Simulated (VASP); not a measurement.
# KSi2 (F-43m) in VASP: further runs

The runs below take KSi2 through relaxation of cell and atoms, single point, with PBE.

Everything below comes from runs of VASP 6.6.1. Logs are shortened: lines on timing, memory, paths and dates and some standing lists are left out, and cuts for length are marked.

### Step 1. The cell of the first run

It takes space group F-43m (No. 216, cubic). The conventional cell has a = 6.632 Å, b = 6.632 Å, c = 6.632 Å, α = 90.00°, β = 90.00°, γ = 90.00°. K (site symmetry -43m) has 10 Si at 2.87 to 3.32 Å within 3.8 Å. Within 3.8 Å of Si (site symmetry -43m) lie 4 K at 2.87 Å and 4 Si at 2.87 Å. Si (site symmetry -43m) has 4 Si at 2.87 Å and 6 K at 3.32 Å within 3.8 Å.

The cell was generated, and may not be a known phase.

### Step 2. Relaxation of cell and atoms, PBE

Input file INCAR:

```
PREC     = Accurate       # precision mode
ENCUT    = 500            # plane-wave cutoff, eV
EDIFF    = 1E-7           # SCF threshold, eV
ISMEAR   = 0              # smearing method
SIGMA    = 0.1            # smearing width, eV
LREAL    = F              # projectors in reciprocal space
LASPH    = T              # aspherical terms in the spheres
NELM     = 120            # most SCF steps
ALGO     = Normal         # electronic algorithm
ISIF     = 3              # what is computed and relaxed
LWAVE    = F              # write WAVECAR
LCHARG   = F              # write CHGCAR
GGA      = PE             # functional
IBRION   = 2              # ionic algorithm
NSW      = 100            # ionic steps
EDIFFG   = -0.01          # ionic threshold
GGA_COMPAT= F            
NELMIN   = 4
```

Input file KPOINTS:

```
Automatic mesh
0
Gamma
  12 12 12
```

Input file POSCAR:

```
KSi2
1.0
    0.0000000000      3.3158028466      3.3158028466
    3.3158028466      0.0000000000      3.3158028466
    3.3158028466      3.3158028466      0.0000000000
K Si
1 2
Direct
    0.0000000000      0.0000000000      0.0000000000
    0.2500000000      0.2500000000      0.2500000000
    0.5000000000      0.5000000000      0.5000000000
```

Potentials or basis: VASP PAW PBE potentials, release 64 (K_sv, Si).

Run with:

```sh
cat potpaw_PBE.64/K_sv/POTCAR potpaw_PBE.64/Si/POTCAR > POTCAR
mpirun -np 1 vasp_std > vasp.out
```

OUTCAR:

```text
PREC = Accurate
   ENCUT = 500
   EDIFF = 1E-7
   ISMEAR = 0
   LREAL = F
   LASPH = T
   NELM = 120
   ISIF = 3
   GGA = PE
   IBRION = 2
   NSW = 100
   EDIFFG = -0.01
   NELMIN = 4

 ion  position               nearest neighbor table
   1  0.000  0.000  0.000-   2 2.87   2 2.87   2 2.87   2 2.87   3 3.32   3 3.32   3 3.32   3 3.32
                             3 3.32   3 3.32
   2  0.250  0.250  0.250-   1 2.87   1 2.87   1 2.87   1 2.87   3 2.87   3 2.87   3 2.87   3 2.87

   3  0.500  0.500  0.500-   2 2.87   2 2.87   2 2.87   2 2.87   1 3.32   1 3.32   1 3.32   1 3.32
                             1 3.32   1 3.32

  LATTYP: Found a face centered cubic cell.
 ALAT       =     6.6316056932

  Lattice vectors:

 A1 = (   0.0000000000,   3.3158028466,   3.3158028466)
 A2 = (   3.3158028466,   0.0000000000,   3.3158028466)
 A3 = (   3.3158028466,   3.3158028466,   0.0000000000)

Analysis of symmetry for initial positions (statically):
=====================================================================
 Subroutine PRICEL returns:
 Original cell was already a primitive cell.

 Routine SETGRP: Setting up the symmetry group for a
 face centered cubic supercell.

 Subroutine GETGRP returns: Found 24 space group operations
 (whereof 24 operations were pure point group operations)
 out of a pool of 48 trial point group operations.

The static configuration has the point symmetry T_d .

Analysis of symmetry for dynamics (positions and initial velocities):
=====================================================================
 Subroutine PRICEL returns:
 Original cell was already a primitive cell.

 Routine SETGRP: Setting up the symmetry group for a
 face centered cubic supercell.

 Subroutine GETGRP returns: Found 24 space group operations
 (whereof 24 operations were pure point group operations)
 out of a pool of 48 trial point group operations.

The dynamic configuration has the point symmetry T_d .

 Subroutine INISYM returns: Found 24 space group operations
 (whereof 24 operations are pure point group operations),
 and found     1 'primitive' translations

----------------------------------------------------------------------------------------

                                     Primitive cell

  volume of cell :      72.9115

  direct lattice vectors                    reciprocal lattice vectors
     0.000000000  3.315802847  3.315802847    -0.150793043  0.150793043  0.150793043
     3.315802847  0.000000000  3.315802847     0.150793043 -0.150793043  0.150793043
     3.315802847  3.315802847  0.000000000     0.150793043  0.150793043 -0.150793043

  length of vectors
     4.689253356  4.689253356  4.689253356     0.261181211  0.261181211  0.261181211

  position of ions in fractional coordinates (direct lattice)
     0.000000000  0.000000000  0.000000000
     0.250000000  0.250000000  0.250000000
     0.500000000  0.500000000  0.500000000

  ion indices of the primitive-cell ions
   primitive index   ion index
                 1           1
                 2           2
                 3           3

----------------------------------------------------------------------------------------

 KPOINTS: Automatic mesh

Automatic generation of k-mesh.
 Grid dimensions read from file:
 generate k-points for:   12   12   12

 Generating k-lattice:

  Cartesian coordinates                     Fractional coordinates (reciprocal lattice)
    -0.012566087  0.012566087  0.012566087     0.083333333  0.000000000  0.000000000
     0.012566087 -0.012566087  0.012566087     0.000000000  0.083333333  0.000000000
     0.012566087  0.012566087 -0.012566087     0.000000000  0.000000000  0.083333333

  Length of vectors
     0.021765101  0.021765101  0.021765101

  Shift w.r.t. Gamma in fractional coordinates (k-lattice)
     0.000000000  0.000000000  0.000000000

 Subroutine IBZKPT returns following result:
 ===========================================

 Found     72 irreducible k-points:

 Following reciprocal coordinates:
            Coordinates               Weight
  0.000000  0.000000  0.000000      1.000000
  0.083333  0.000000  0.000000      8.000000
  0.166667  0.000000  0.000000      8.000000
  0.250000  0.000000  0.000000      8.000000
  0.333333  0.000000  0.000000      8.000000
  0.416667  0.000000  0.000000      8.000000
[... 16 lines left out ...]
  0.500000  0.166667  0.000000     24.000000
 -0.416667  0.166667  0.000000     24.000000
 [... further k-points ...]
   k-points           NKPTS =     72   k-points in BZ     NKDIM =     72   number of bands    NBANDS=     12
   number of dos      NEDOS =    301   number of ions     NIONS =      3
   total plane-waves  NPLWV =  46656
   dimension x,y,z NGX =    36 NGY =   36 NGZ =   36
   dimension x,y,z NGXF=    72 NGYF=   72 NGZF=   72
   ions per type =               1   2
   NGX,Y,Z   is equivalent  to a cutoff of  12.76, 12.76, 12.76 a.u.
   NGXF,Y,Z  is equivalent  to a cutoff of  25.53, 25.53, 25.53 a.u.
[... 33 lines left out ...]
  Thomas-Fermi vector in A             =   2.140425
   LORBIT       =      0    0 simple, 1 ext, 2 COOP (PROOUT), +10 PAW based schemes
   GGA     = PE    functional components
   LHFCALC =     F    Hartree Fock is set to
   AEXX    =    0.0000 exact exchange contribution
   IVDW    =     0    specifies the selected vdW correction
   LEPSILON=     F    determine dielectric tensor
   LRPA    =     F    only Hartree local field effects (RPA)
 conjugate gradient relaxation of ions
 non-spin polarized calculation
 Gauss-broadening in eV      SIGMA  =   0.10
  energy-cutoff  :      500.00
  volume of cell :       72.91
 maximum number of plane-waves:      1880
 NGX is ok and might be reduce to    36

--------------------------------------- Ionic step        1  -------------------------------------------

 number of electron      16.9999999 magnetization

 Free energy of the ion-electron system (eV)
  ---------------------------------------------------
  ext. energy  EPLUGINS =         0.00000000
  ---------------------------------------------------
  free energy    TOTEN  =        -9.80739802 eV

  energy without entropy =       -9.79992227  energy(sigma->0) =       -9.80366015

 E-fermi :   3.9818     XC(G=0):  -8.9311

 val. band max:        3.9792278011   @ k =   0.1667   0.1667   0.0000
 cond. band min:       4.0593478923   @ k =  -0.4167   0.4167   0.0833
 fundamental gap:      0.0801200912
 Fermi energy:         3.9818363200

 k-point     1 :       0.0000    0.0000    0.0000
  band No.  band energies     occupation
      1     -26.5140      2.00000
      2     -10.1266      2.00000
      3     -10.1266      2.00000
      4     -10.1266      2.00000
      5      -5.8621      2.00000
      6       1.0740      2.00000
      7       2.5353      2.00000
      8       2.5353      2.00000
      9       2.5353      2.00000
     10       4.6503      0.00000
     11       4.6503      0.00000
     12       4.6503      0.00000

 k-point     2 :       0.0833    0.0000    0.0000
  band No.  band energies     occupation
      1     -26.5135      2.00000
      2     -10.1465      2.00000
      3     -10.1280      2.00000
      4     -10.1280      2.00000
      5      -5.7866      2.00000
      6       0.6529      2.00000
      7       2.4734      2.00000
      8       2.4734      2.00000
      9       2.8078      2.00000
     10       4.7134      0.00000
     11       4.7134      0.00000
     12       4.7851      0.00000
[... 389 lines left out ...]
 POSITION                                       TOTAL-FORCE (eV/Angst)
 -----------------------------------------------------------------------------------
      6.70795      6.70795      6.70795        -0.000000     -0.000000      0.000000
      1.67699      1.67699      1.67699         0.000000      0.000000     -0.000000
      3.35398      3.35398      3.35398        -0.000000     -0.000000     -0.000000
 -----------------------------------------------------------------------------------
    total drift:                               -0.000000     -0.000000     -0.000000

  FREE ENERGIE OF THE ION-ELECTRON SYSTEM (eV)
  ---------------------------------------------------
  free  energy   TOTEN  =        -9.8235568571 eV

  energy  without entropy=       -9.8176612042  energy(sigma->0) =       -9.82060903

--------------------------------------- Ionic step        3  -------------------------------------------

 number of electron      17.0000000 magnetization

 Free energy of the ion-electron system (eV)
  ---------------------------------------------------
  ext. energy  EPLUGINS =         0.00000000
  ---------------------------------------------------
  free energy    TOTEN  =        -9.82533124 eV

  energy without entropy =       -9.81997334  energy(sigma->0) =       -9.82265229

 E-fermi :   3.6037     XC(G=0):  -8.7267

 val. band max:        3.5677962811   @ k =   0.4167   0.2500   0.0000
 cond. band min:       3.6162677387   @ k =   0.3333   0.2500   0.0833
 fundamental gap:      0.0484714576
 Fermi energy:         3.6036598640

 k-point     1 :       0.0000    0.0000    0.0000
  band No.  band energies     occupation
      1     -26.8775      2.00000
      2     -10.4748      2.00000
      3     -10.4748      2.00000
      4     -10.4748      2.00000
      5      -6.0041      2.00000
      6       0.4585      2.00000
      7       2.2669      2.00000
      8       2.2669      2.00000
      9       2.2669      2.00000
     10       4.2910      0.00000
     11       4.2910      0.00000
     12       4.2910      0.00000

 k-point     2 :       0.0833    0.0000    0.0000
  band No.  band energies     occupation
      1     -26.8771      2.00000
      2     -10.4905      2.00000
      3     -10.4759      2.00000
      4     -10.4759      2.00000
      5      -5.9352      2.00000
      6       0.1228      2.00000
      7       2.2058      2.00000
      8       2.2058      2.00000
      9       2.4577      2.00000
     10       4.3578      0.00000
     11       4.3578      0.00000
     12       4.4175      0.00000
[... 352 lines left out ...]
 POSITION                                       TOTAL-FORCE (eV/Angst)
 -----------------------------------------------------------------------------------
      0.00000      0.00000      0.00000        -0.000000     -0.000000     -0.000000
      1.68628      1.68628      1.68628         0.000000      0.000000      0.000000
      3.37257      3.37257      3.37257        -0.000000     -0.000000     -0.000000
 -----------------------------------------------------------------------------------
    total drift:                               -0.000000     -0.000000     -0.000000

  FREE ENERGIE OF THE ION-ELECTRON SYSTEM (eV)
  ---------------------------------------------------
  free  energy   TOTEN  =        -9.8253312358 eV

  energy  without entropy=       -9.8199733417  energy(sigma->0) =       -9.82265229

 reached required accuracy - stopping structural energy minimisation
```

It took 2.9 min on 1 thread of Intel Xeon 8481C, shared host; peak memory 0.25 GiB.

What came out:

```
Free energy                           : -9.8253 eV
Relaxed volume                        : 25.57 Å³/atom
Relaxed cell                          : a = 4.770 Å, b = 4.770 Å, c = 4.770 Å, α = 60.00°, β = 60.00°, γ = 60.00°
Space group after relaxing (to 0.1 Å) : F-43m (No. 216)
Energy gained by relaxing             : 6.0 meV/atom
Ionic steps                           : 3
Pressure after relaxing               : 0.0 GPa
Band gap on the k mesh                : zero (an odd number of electrons rules out a gap without spin polarisation)
```

Step by step:
```csv
step,energy change (eV),largest force (eV/Å),pressure (GPa),volume (Å³)
1,0.0000,0.0000,1.57,72.91
2,-0.0162,0.0000,0.48,75.46
3,-0.0179,0.0000,-0.02,76.72
```

Final structure:
```cif
data_structure
_symmetry_space_group_name_H-M 'P 1'
_symmetry_Int_Tables_number 1
_cell_length_a 4.7695
_cell_length_b 4.7695
_cell_length_c 4.7695
_cell_angle_alpha 60.000
_cell_angle_beta 60.000
_cell_angle_gamma 60.000
_cell_volume 76.72
loop_
_atom_site_label
_atom_site_type_symbol
_atom_site_fract_x
_atom_site_fract_y
_atom_site_fract_z
_atom_site_occupancy
K1 K 0.00000 0.00000 0.00000 1
Si1 Si 0.25000 0.25000 0.25000 1
Si2 Si 0.50000 0.50000 0.50000 1
```

Caveat: an odd number of electrons without spin polarisation forces a metal; a magnetic or distorted state may lie lower.

### Step 3. Single point, PBE

This run uses another cell than the first one, of 25.45 Å³/atom.

Input file INCAR:

```
  ALGO = Normal
  EDIFF = 1E-6
  ENCUT = 500
  GGA = PE
  GGA_COMPAT = F
  ISIF = 2
  ISMEAR = 0
  LASPH = T
  LCHARG = T
  LELF = T
  LREAL = F
  LVHAR = T
  LWAVE = F
  NBANDS = 16
  NELM = 120
  PREC = Accurate
  SIGMA = 0.1
```

Input file KPOINTS:

```
k-points
0
Gamma
  12 12 12
```

Input file POSCAR:

```
KSi2
1.0
    0.0000000000      3.3672860614      3.3672860614
    3.3672860614      0.0000000000      3.3672860614
    3.3672860614      3.3672860614      0.0000000000
K Si
1 2
Direct
    0.0000000000      0.0000000000      0.0000000000
    0.2500000000      0.2500000000      0.2500000000
    0.5000000000      0.5000000000      0.5000000000
```

Potentials or basis: VASP PAW PBE potentials, release 64 (K_sv, Si).

Run with:

```sh
cat potpaw_PBE.64/K_sv/POTCAR potpaw_PBE.64/Si/POTCAR > POTCAR
mpirun -np 1 vasp_std > vasp.out
```

Run time: 62 s. Hardware: 1 thread of Intel Xeon (Emerald Rapids), shared host; peak memory 0.24 GiB.

Results (log left out):

```yaml
Free_energy: -9.8256 eV
Pressure: 0.1 GPa
Band_gap_on_the_k_mesh: zero (an odd number of electrons rules out a gap without spin polarisation)
```

Levels at points of the mesh, in eV from the Fermi level:
```csv
k point,band 7,band 8,band 9,band 10,band 11,band 12
"(0.00, 0.00, 0.00)",-1.35,-1.35,-1.35,0.69,0.69,0.69
"(0.50, 0.00, 0.00)",-2.05,-2.05,-1.17,1.79,1.79,4.09
"(0.50, 0.50, 0.00)",-2.29,-2.29,-0.44,0.43,3.87,3.87
```

Caveat: an odd number of electrons without spin polarisation forces a metal; a magnetic or distorted state may lie lower.

### Step 4. Relaxation of cell and atoms, PBE

This run uses another cell than the first one, of 26.65 Å³/atom.

Input file INCAR:

```
SYSTEM = KSi2
PREC = Accurate
ENCUT = 500
EDIFF = 1E-7
ISMEAR = 0
SIGMA = 0.1
LREAL = .False.
LASPH = .True.
NELM = 120
ALGO = Normal
ISIF = 3
LWAVE = .False.
LCHARG = .False.
GGA = PE
IBRION = 2
NSW = 90
EDIFFG = -0.04
GGA_COMPAT = .False.
NELMIN = 4
```

Input file KPOINTS:

```
Automatic mesh
0
Gamma
  4 4 4
  0 0 0
```

Input file POSCAR:

```
KSi2
1.0
    0.0000000000      3.4192395800      3.4192395800
    3.4192395800      0.0000000000      3.4192395800
    3.4192395800      3.4192395800      0.0000000000
K Si
1 2
Direct
    0.0000000000      0.0000000000      0.0000000000
    0.7500000000      0.7500000000      0.7500000000
    0.5000000000      0.5000000000      0.5000000000
```

Run with:

```sh
cat potpaw_PBE.64/K_sv/POTCAR potpaw_PBE.64/Si/POTCAR > POTCAR
mpirun -np 1 vasp_std > vasp.out
```

It took 28 s on 1 thread of Intel Xeon 8481C, shared host; peak memory 0.21 GiB.

Results (log left out):

```
Free energy                           : -9.8823 eV
Relaxed volume                        : 24.59 Å³/atom
Relaxed cell                          : a = 4.708 Å, b = 4.708 Å, c = 4.708 Å, α = 60.00°, β = 60.00°, γ = 60.00°
Space group after relaxing (to 0.1 Å) : F-43m (No. 216)
Energy gained by relaxing             : 15.0 meV/atom
Ionic steps                           : 3
Pressure after relaxing               : 0.0 GPa
Band gap on the k mesh                : zero (an odd number of electrons rules out a gap without spin polarisation)
```

The path:
```csv
step,energy change (eV),largest force (eV/Å),pressure (GPa),volume (Å³)
1,0.0000,0.0000,-2.09,79.95
2,-0.0380,0.0000,-0.92,75.99
3,-0.0449,0.0000,-0.04,73.77
```

Final structure:
```
CELL_PARAMETERS angstrom
0.00000 3.32876 3.32876
3.32876 0.00000 3.32876
3.32876 3.32876 0.00000
ATOMIC_POSITIONS crystal
K 0.00000 0.00000 0.00000
Si 0.75000 0.75000 0.75000
Si 0.50000 0.50000 0.50000
```

Levels at points of the mesh, in eV from the Fermi level:
```
           k point  band 6  band 7  band 8  band 9  band 10  band 11  band 12
(0.00, 0.00, 0.00)   -3.10   -1.54   -1.54   -1.54     0.57     0.57     0.57
(0.50, 0.00, 0.00)   -6.52   -2.26   -2.26   -1.24     1.71     1.71     4.05
(0.50, 0.50, 0.00)   -7.37   -2.47   -2.47   -0.60     0.36     3.84     3.84
```

Caveat: the k points lie up to 0.41 Å⁻¹ apart in the final cell, too coarse for converged energies and pressures of a metal; an odd number of electrons without spin polarisation forces a metal; a magnetic or distorted state may lie lower.

### Step 5. Single point, PBE

Input file INCAR:

```
SYSTEM = KSi2
PREC = Accurate ; ENCUT = 500
EDIFF = 1E-6 ; ISMEAR = 0
SIGMA = 0.1 ; LREAL = .FALSE.
LASPH = .TRUE. ; NELM = 120
ALGO = Normal ; ISIF = 2
LWAVE = .FALSE. ; LCHARG = .FALSE.
GGA = PE ; NBANDS = 16
GGA_COMPAT = .FALSE.
```

Input file KPOINTS:

```
regular mesh
0
G
  4 4 4
  0 0 0
```

Input file POSCAR:

```
KSi2
1.0
    0.0000000000      3.3158028466      3.3158028466
    3.3158028466      0.0000000000      3.3158028466
    3.3158028466      3.3158028466      0.0000000000
K Si
1 2
Direct
    0.0000000000      0.0000000000      0.0000000000
    0.7500000000      0.7500000000      0.7500000000
    0.5000000000      0.5000000000      0.5000000000
```

Run with:

```sh
cat potpaw_PBE.64/K_sv/POTCAR potpaw_PBE.64/Si/POTCAR > POTCAR
mpirun -np 1 vasp_std > vasp.out
```

Wall time 7.9 s (1 thread of Intel Xeon 8481C, shared host); peak memory 0.2 GiB.

The run converged. Its results:

| Item | Value |
| --- | --- |
| Free energy | -9.8808 eV |
| Pressure | 0.3 GPa |
| Band gap on the k mesh | zero (an odd number of electrons rules out a gap without spin polarisation) |

Levels at points of the mesh, in eV from the Fermi level:
```tsv
k point	band 6	band 7	band 8	band 9	band 10	band 11	band 12	band 13
(0.00, 0.00, 0.00)	-3.05	-1.57	-1.57	-1.57	0.57	0.57	0.57	3.51
(0.50, 0.00, 0.00)	-6.55	-2.29	-2.29	-1.23	1.71	1.71	4.07	5.15
(0.50, 0.50, 0.00)	-7.39	-2.49	-2.49	-0.62	0.38	3.87	3.87	5.43
```

Caveat: the k points lie up to 0.41 Å⁻¹ apart, too coarse for converged energies and pressures of a metal; an odd number of electrons without spin polarisation forces a metal; a magnetic or distorted state may lie lower.

### Step 6. Summary

| task | cell | k mesh | gap on the mesh (eV) | pressure (GPa) | relaxed volume (Å³/atom) |
| --- | --- | --- | --- | --- | --- |
| relaxation of cell and atoms | relaxed from a = 4.689 Å, angles 60.0°, 3 atoms | 12 × 12 × 12 | none | 0.0 | 25.57 |
| single point | a = 4.762 Å, angles 60.0°, 3 atoms | 12 × 12 × 12 | none | 0.1 | - |
| relaxation of cell and atoms | relaxed from a = 4.836 Å, angles 60.0°, 3 atoms | 4 × 4 × 4 | none | 0.0 | 24.59 |
| single point | a = 4.689 Å, angles 60.0°, 3 atoms | 4 × 4 × 4 | none | 0.3 | - |

Alike in all rows: level PBE; potentials or basis VASP PAW PBE potentials, release 64 (K_sv, Si); no spin polarisation; cutoff (eV) 500; smearing gaussian 0.1 eV.

Caveats: some runs use coarse meshes; an odd number of electrons without spin polarisation forces a metal; a magnetic or distorted state may lie lower.

Absolute energies hang on the potentials; compare differences alone.

The gap in the log of VASP goes by the Fermi energy; the results here count the filled bands.